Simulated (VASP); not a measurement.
# TaN (P6/mmm) in VASP: relaxation of shape and atoms at fixed volume with r2SCAN

Aim: the relaxation of shape and atoms at fixed volume of TaN with r2SCAN.

Everything below comes from runs of VASP 6.6.1. Logs are shortened: lines on timing, memory, paths and dates and some standing lists are left out, and cuts for length are marked.

### 1 The cell of the first run

It takes space group P6/mmm (No. 191, hexagonal). The conventional cell has a = 5.356 Å, b = 5.356 Å, c = 2.946 Å, α = 90.00°, β = 90.00°, γ = 120.00°. Ta (site symmetry 6/mmm) has 6 N at 2.68 Å and 14 Ta at 2.95 to 3.43 Å within 3.5 Å. Ta (site symmetry -6m2) has 6 N at 2.14 Å within 2.8 Å. Within 2.8 Å of N (site symmetry mmm) lie 6 Ta at 2.14 to 2.68 Å and 4 N at 2.68 Å.

### 2 Relaxation of shape and atoms at fixed volume, r2SCAN (12.20 Å³/atom)

File POSCAR:

```
TaN
1.0
    5.3562505130      0.0000000000      0.0000000000
   -2.6781252565      4.6386490133      0.0000000000
    0.0000000000      0.0000000000      2.9460930637
Ta N
3 3
Direct
    0.0000000000      0.0000000000      0.0000000000
    0.3333333333      0.6666666667      0.5000000000
    0.6666666667      0.3333333333      0.5000000000
    0.5000000000      0.0000000000      0.0000000000
    0.5000000000      0.5000000000      0.0000000000
    0.0000000000      0.5000000000      0.0000000000
```

File INCAR.step1:

```
  PREC = Accurate
  ENCUT = 600
  ISMEAR = 0
  SIGMA = 0.1
  LREAL = F
  LASPH = T
  NELM = 100
  GGA = PE
  ALGO = Normal
  EDIFF = 1E-4
  LWAVE = T
  LCHARG = F
  KPAR = 4
```

File INCAR.step2:

```
  PREC = Accurate
  ENCUT = 600
  EDIFF = 1E-6
  ISMEAR = 0
  SIGMA = 0.1
  LREAL = F
  LASPH = T
  NELM = 100
  ALGO = Normal
  ISIF = 4
  LWAVE = F
  LCHARG = F
  METAGGA = R2SCAN
  LMIXTAU = T
  IBRION = 2
  NSW = 50
  EDIFFG = -0.01
  ISTART = 1
  KPAR = 4
```

File KPOINTS:

```
regular mesh
0
Gamma
  9 9 12
```

Potentials or basis: VASP PAW PBE potentials, release 64 (Ta_pv, N).

On the command line:

```bash
> cat potpaw_PBE.64/Ta_pv/POTCAR potpaw_PBE.64/N/POTCAR > POTCAR
> cp INCAR.step1 INCAR
> mpirun -np 4 vasp_std > vasp.out
> cp INCAR.step2 INCAR
> mpirun -np 4 vasp_std > vasp.out
```

OUTCAR:

```text
PREC = Accurate
   ENCUT = 600
   EDIFF = 1E-6
   ISMEAR = 0
   LREAL = F
   LASPH = T
   NELM = 100
   ISIF = 4
   METAGGA = R2SCAN
   IBRION = 2
   NSW = 50
   EDIFFG = -0.01
   ISTART = 1

 ion  position               nearest neighbor table
   1  0.000  0.000  0.000-   4 2.68   4 2.68   6 2.68   6 2.68   5 2.68   5 2.68   3 3.43   3 3.43
                             2 3.43   2 3.43   2 3.43   3 3.43   2 3.43   3 3.43   2 3.43   3 3.43
   2  0.333  0.667  0.500-   6 2.14   6 2.14   4 2.14   4 2.14   5 2.14   5 2.14   3 3.09   3 3.09
                             3 3.09   1 3.43   1 3.43   1 3.43   1 3.43   1 3.43   1 3.43
   3  0.667  0.333  0.500-   6 2.14   6 2.14   4 2.14   4 2.14   5 2.14   5 2.14   2 3.09   2 3.09
                             2 3.09   1 3.43   1 3.43   1 3.43   1 3.43   1 3.43   1 3.43
   4  0.500  0.000  0.000-   2 2.14   3 2.14   2 2.14   3 2.14   1 2.68   1 2.68
   5  0.500  0.500  0.000-   2 2.14   3 2.14   2 2.14   3 2.14   1 2.68   1 2.68
   6  0.000  0.500  0.000-   2 2.14   3 2.14   2 2.14   3 2.14   1 2.68   1 2.68

  LATTYP: Found a hexagonal cell.
 ALAT       =     5.3562505130
 C/A-ratio  =     0.5500289907

  Lattice vectors:

 A1 = (   5.3562505130,   0.0000000000,   0.0000000000)
 A2 = (  -2.6781252565,   4.6386490133,   0.0000000000)
 A3 = (   0.0000000000,   0.0000000000,   2.9460930637)

Analysis of symmetry for initial positions (statically):
=====================================================================
 Subroutine PRICEL returns:
 Original cell was already a primitive cell.

 Routine SETGRP: Setting up the symmetry group for a
 hexagonal supercell.

 Subroutine GETGRP returns: Found 24 space group operations
 (whereof 24 operations were pure point group operations)
 out of a pool of 24 trial point group operations.

The static configuration has the point symmetry D_6h.

Analysis of symmetry for dynamics (positions and initial velocities):
=====================================================================
 Subroutine PRICEL returns:
 Original cell was already a primitive cell.

 Routine SETGRP: Setting up the symmetry group for a
 hexagonal supercell.

 Subroutine GETGRP returns: Found 24 space group operations
 (whereof 24 operations were pure point group operations)
 out of a pool of 24 trial point group operations.

The dynamic configuration has the point symmetry D_6h.

 Subroutine INISYM returns: Found 24 space group operations
 (whereof 24 operations are pure point group operations),
 and found     1 'primitive' translations

----------------------------------------------------------------------------------------

                                     Primitive cell

  volume of cell :      73.1979

  direct lattice vectors                    reciprocal lattice vectors
     5.356250513  0.000000000  0.000000000     0.186697765  0.107790005  0.000000000
    -2.678125256  4.638649013  0.000000000     0.000000000  0.215580010  0.000000000
     0.000000000  0.000000000  2.946093064     0.000000000  0.000000000  0.339432590

  length of vectors
     5.356250513  5.356250513  2.946093064     0.215580010  0.215580010  0.339432590

  position of ions in fractional coordinates (direct lattice)
     0.000000000  0.000000000  0.000000000
     0.333333333  0.666666667  0.500000000
     0.666666667  0.333333333  0.500000000
     0.500000000  0.000000000  0.000000000
     0.500000000  0.500000000  0.000000000
     0.000000000  0.500000000  0.000000000

  ion indices of the primitive-cell ions
   primitive index   ion index
                 1           1
                 2           2
                 3           3
                 4           4
                 5           5
                 6           6

----------------------------------------------------------------------------------------

 KPOINTS: regular mesh

Automatic generation of k-mesh.
 Grid dimensions read from file:
 generate k-points for:    9    9   12

 Generating k-lattice:

  Cartesian coordinates                     Fractional coordinates (reciprocal lattice)
     0.020744196  0.011976667  0.000000000     0.111111111  0.000000000  0.000000000
     0.000000000  0.023953334  0.000000000     0.000000000  0.111111111  0.000000000
     0.000000000  0.000000000  0.028286049     0.000000000  0.000000000  0.083333333

  Length of vectors
     0.023953334  0.023953334  0.028286049

  Shift w.r.t. Gamma in fractional coordinates (k-lattice)
     0.000000000  0.000000000  0.000000000

 Subroutine IBZKPT returns following result:
 ===========================================

 Found     84 irreducible k-points:

 Following reciprocal coordinates:
            Coordinates               Weight
  0.000000  0.000000  0.000000      1.000000
  0.111111 -0.000000  0.000000      6.000000
  0.222222 -0.000000  0.000000      6.000000
  0.333333  0.000000  0.000000      6.000000
  0.444444 -0.000000  0.000000      6.000000
  0.111111  0.111111  0.000000      6.000000
[... 16 lines left out ...]
  0.333333  0.222222  0.083333     24.000000
  0.333333  0.333333  0.083333      4.000000
 [... further k-points ...]
   k-points           NKPTS =     84   k-points in BZ     NKDIM =     84   number of bands    NBANDS=     28
   number of dos      NEDOS =    301   number of ions     NIONS =      6
   total plane-waves  NPLWV =  55296
   dimension x,y,z NGX =    48 NGY =   48 NGZ =   24
   dimension x,y,z NGXF=    96 NGYF=   96 NGZF=   48
   ions per type =               3   3
   NGX,Y,Z   is equivalent  to a cutoff of  14.90, 14.90, 13.54 a.u.
   NGXF,Y,Z  is equivalent  to a cutoff of  29.80, 29.80, 27.09 a.u.
 SYSTEM =  unknown system
   PREC   = accura    normal or accurate (medium, high low for compatibility)
   ISTART =      1    job   : 0-new  1-cont  2-samecut
   ICHARG =      0    charge: 1-file 2-atom 10-const
   ISPIN  =      1    spin polarized calculation?
   LNONCOLLINEAR =      F non collinear calculations
   LSORBIT =      F    spin-orbit coupling
   LASPH  =      T    aspherical Exc in radial PAW
   ENCUT  =  600.0 eV  44.10 Ry    6.64 a.u.  10.70 10.70  5.88*2*pi/ulx,y,z
   NELM   =    100;   NELMIN=  2; NELMDL=  0     # of ELM steps
   EDIFF  = 0.1E-05   stopping-criterion for ELM
   LREAL  =      F    real-space projection
   EDIFFG = -.1E-01   stopping-criterion for IOM
   NSW    =     50    number of steps for IOM
   IBRION =      2    ionic relax: 0-MD 1-quasi-New 2-CG
   NFREE  =      1    steps in history (QN), initial steepest desc. (CG)
   ISIF   =      4    stress and relaxation
   ISYM   =      2    0-nonsym 1-usesym 2-fastsym
   POTIM  = 0.5000    time-step for ionic-motion
   TEBEG  =    0.0;   TEEND  =   0.0 temperature during run
   PSTRESS=    0.0 pullay stress
   NELECT =      48.0000    total number of electrons
   NUPDOWN=      -1.0000    fix difference up-down
   EMIN   =  10.00;   EMAX   =-10.00  energy-range for DOS
   EFERMI =   0.00;   METHOD = LEGACY
   ISMEAR =     0;   SIGMA  =   0.10  broadening in eV -4-tet -1-fermi 0-gaus
   EFERMI_NEDOS =   21; number of points for ismear=-14 and -15
   IALGO  =     38    algorithm
   IMIX   =      4    mixing-type and parameters
     AMIX     =   0.40;   BMIX     =  1.00
     AMIX_MAG =   1.60;   BMIX_MAG =  1.00
  volume/ion in A,a.u.               =      12.20        82.33
  Fermi-wavevector in a.u.,A,eV,Ry     =   1.422293  2.687743 27.523447  2.022916
  Thomas-Fermi vector in A             =   2.543012
   LORBIT       =      0    0 simple, 1 ext, 2 COOP (PROOUT), +10 PAW based schemes
   METAGGA = R2SCAN    functional components
   LHFCALC =     F    Hartree Fock is set to
   AEXX    =    0.0000 exact exchange contribution
   IVDW    =     0    specifies the selected vdW correction
   LEPSILON=     F    determine dielectric tensor
   LRPA    =     F    only Hartree local field effects (RPA)
 conjugate gradient relaxation of ions
 non-spin polarized calculation
 Gauss-broadening in eV      SIGMA  =   0.10
  energy-cutoff  :      600.00
  volume of cell :       73.20
 maximum number of plane-waves:      2472
 NGX is ok and might be reduce to    48

--------------------------------------- Ionic step        1  -------------------------------------------

 number of electron      48.0000003 magnetization

 Free energy of the ion-electron system (eV)
  ---------------------------------------------------
  ext. energy  EPLUGINS =         0.00000000
  ---------------------------------------------------
  free energy    TOTEN  =      -178.24765506 eV

  energy without entropy =     -178.24526310  energy(sigma->0) =     -178.24645908

------------------------ aborting loop because EDIFF is reached ----------------------------------------

  FORCE on cell =-STRESS in cart. coord.  units (eV):
  Direction    XX          YY          ZZ          XY          YZ          ZX
  --------------------------------------------------------------------------------------
  -------------------------------------------------------------------------------------
  Total       -6.2024415     -6.2024415     -7.6186603      0.0000000     -0.0000000     -0.0000000
  in kB     -135.7608049   -135.7608049   -166.7594053      0.0000000     -0.0000000     -0.0000000
  external PRESSURE =    -146.0936717 kB  Pullay stress =       0.0000000 kB
[... 65 lines left out ...]
  energy  without entropy=     -178.2477404734  energy(sigma->0) =     -178.24881614

--------------------------------------- Ionic step        3  -------------------------------------------

 number of electron      48.0000003 magnetization

 Free energy of the ion-electron system (eV)
  ---------------------------------------------------
  ext. energy  EPLUGINS =         0.00000000
  ---------------------------------------------------
  free energy    TOTEN  =      -178.25107391 eV

  energy without entropy =     -178.24884091  energy(sigma->0) =     -178.24995741

 E-fermi :   7.4901     XC(G=0): -13.5790

 val. band max:        7.4412674662   @ k =   0.1111  -0.0000   0.2500
 cond. band min:       7.5114548419   @ k =   0.2222  -0.0000   0.4167
 fundamental gap:      0.0701873757
 Fermi energy:         7.4901464262

 k-point     1 :       0.0000    0.0000    0.0000
  band No.  band energies     occupation
      1     -30.2378      2.00000
      2     -30.2378      2.00000
      3     -29.9231      2.00000
      4     -29.9231      2.00000
      5     -29.6839      2.00000
      6     -29.5884      2.00000
[... 733 lines left out ...]
     27       9.2849      0.00000
     28       9.7509      0.00000

 [... further k-points ...]

------------------------ aborting loop because EDIFF is reached ----------------------------------------

  FORCE on cell =-STRESS in cart. coord.  units (eV):
  Direction    XX          YY          ZZ          XY          YZ          ZX
  --------------------------------------------------------------------------------------
  -------------------------------------------------------------------------------------
  Total       -6.4281539     -6.4281539     -6.4253736      0.0000000      0.0000000      0.0000000
  in kB     -140.7012622   -140.7012622   -140.6404067      0.0000000      0.0000000      0.0000000
  external PRESSURE =    -140.6809770 kB  Pullay stress =       0.0000000 kB
[... 21 lines left out ...]
  FREE ENERGIE OF THE ION-ELECTRON SYSTEM (eV)
  ---------------------------------------------------
  free  energy   TOTEN  =      -178.2510739087 eV

  energy  without entropy=     -178.2488409109  energy(sigma->0) =     -178.24995741

 reached required accuracy - stopping structural energy minimisation
```

Wall time 19 min (4 MPI ranks of Oxide Virtual Turin-like, shared host); peak memory 0.34 GiB.

Results:

* Free energy: -178.2511 eV
* Energy gained by relaxing: 0.6 meV/atom
* Ionic steps: 3
* Pressure after relaxing: -14.1 GPa
* Band gap on the k mesh: zero (bands 24 and 25 overlap by 2.09 eV)

The path:
```tsv
step	energy change (eV)	largest force (eV/Å)	pressure (GPa)	volume (Å³)
1	0.0000	0.0000	-14.61	73.20
2	-0.0022	0.0000	-13.75	73.20
3	-0.0034	0.0000	-14.07	73.20
```

Final structure:
```cif
data_structure
_symmetry_space_group_name_H-M 'P 1'
_symmetry_Int_Tables_number 1
_cell_length_a 5.3691
_cell_length_b 5.3691
_cell_length_c 2.9320
_cell_angle_alpha 90.000
_cell_angle_beta 90.000
_cell_angle_gamma 120.000
_cell_volume 73.20
loop_
_atom_site_label
_atom_site_type_symbol
_atom_site_fract_x
_atom_site_fract_y
_atom_site_fract_z
_atom_site_occupancy
Ta1 Ta 0.00000 0.00000 0.00000 1
Ta2 Ta 0.33333 0.66667 0.50000 1
Ta3 Ta 0.66667 0.33333 0.50000 1
N1 N 0.50000 0.00000 0.00000 1
N2 N 0.50000 0.50000 0.00000 1
N3 N 0.00000 0.50000 0.00000 1
```

Levels at points of the mesh, in eV from the Fermi level:
| k point | band 22 | band 23 | band 24 | band 25 | band 26 | band 27 |
| --- | --- | --- | --- | --- | --- | --- |
| (0.00, 0.00, 0.00) | -2.68 | -2.28 | -1.15 | -1.15 | 0.96 | 0.96 |
| (0.00, 0.00, 0.50) | -3.36 | -2.07 | 0.86 | 0.86 | 1.50 | 1.74 |

Caveat: the PAW data sets were made with another functional, which shifts forces and pressure a little; spin-orbit coupling is left out, which moves the levels of the heavy elements.

The gap in the log of VASP goes by the Fermi energy; the results here count the filled bands.